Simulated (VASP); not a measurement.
The system is Al.

```xyz
2
Lattice="0.0000 2.7415 2.7415 2.7415 0.0000 2.7415 2.7415 2.7415 0.0000" Properties=species:S:1:pos:R:3 pbc="T T T"
Al   -0.6854   -0.6854   -0.6854
Al    0.6854    0.6854    0.6854
```

This isn't the form of Al at room conditions, which is fcc.

- Program: VASP 6.6.1
- Task: relaxation of cell and atoms
- Functional: PBE
- Potentials or basis: VASP PAW PBE potentials, release 64 (Al)
- Cutoff: 500 eV
- k mesh: 12 × 12 × 12
- Occupations: fermi-dirac, width 0.05 eV
- Spin: no spin polarisation

At the start: pressure 19.8 GPa; volume 20.61 Å³/atom.

Q: How do energy, volume and symmetry change on relaxing?

A: Over 4 steps the energy falls by 342.1 meV/atom and the volume is 27.68 Å³/atom (+34.4 %); space group Fd-3m (No. 227, to 0.1 Å) before and after.

Step by step:
```
step  energy change (eV)  largest force (eV/Å)  pressure (GPa)  volume (Å³)
   1              0.0000                0.0000           19.78        41.21
   2             -0.6670                0.0000           -1.76        58.32
   3             -0.6840                0.0000            0.20        55.06
   4             -0.6842                0.0000           -0.01        55.37
```

Final structure:
```cif
data_structure
_symmetry_space_group_name_H-M 'P 1'
_symmetry_Int_Tables_number 1
_cell_length_a 4.2781
_cell_length_b 4.2781
_cell_length_c 4.2781
_cell_angle_alpha 60.000
_cell_angle_beta 60.000
_cell_angle_gamma 60.000
_cell_volume 55.37
loop_
_atom_site_label
_atom_site_type_symbol
_atom_site_fract_x
_atom_site_fract_y
_atom_site_fract_z
_atom_site_occupancy
Al1 Al 0.87500 0.87500 0.87500 1
Al2 Al 0.12500 0.12500 0.12500 1
```

Caveat: the volume moved by over 15 % at a fixed basis, so the end points are rough.

Timing: the PBE cell relaxation behind this (2 atoms in its input) took 41 s on one MPI rank of Intel Xeon 8481C. The command was `mpirun -np 1 vasp_std > vasp.out`. The host was shared with other jobs, which can slow a run.
